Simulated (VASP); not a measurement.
SiO2, 9 atoms in the cell. The structure is trigonal, space group P3_221 (No. 154). The conventional cell has a = 4.315 Å, b = 4.315 Å, c = 5.112 Å, α = 90.00°, β = 90.00°, γ = 120.00°. Si (site symmetry 2) has 4 O at 1.60 to 1.62 Å within 2.1 Å. Within 2.1 Å of O (site symmetry 1) lie 2 Si at 1.60 to 1.62 Å. 

```yaml
Program: VASP 6.6.1
Task: single point
Functional: PBE
Potentials_or_basis: VASP PAW PBE potentials, release 64 (Si, O)
Cutoff: 600 eV
k_mesh: 6 × 6 × 4
Occupations: gaussian, width 0.01 eV
Spin: no spin polarisation
Dipole_correction: no
Further_INCAR_settings: ALGO = Normal; EDIFF = 1e-06; NBANDS = 34
```

Potentials or basis: VASP PAW PBE potentials, release 64 (Si, O).

Run with:

```sh
$ cat potpaw_PBE.64/Si/POTCAR potpaw_PBE.64/O/POTCAR > POTCAR
$ mpirun -np 1 vasp_std > vasp.out
```

Hardware: 1 thread of Oxide Virtual Turin-like Processor (shared host).

Task: How long does it take, and how much memory?

Result: Wall time 71 s on 1 thread of Oxide Virtual Turin-like Processor, on a shared host, peak memory 0.21 GiB. Counts: scf iterations 13, k points 24.
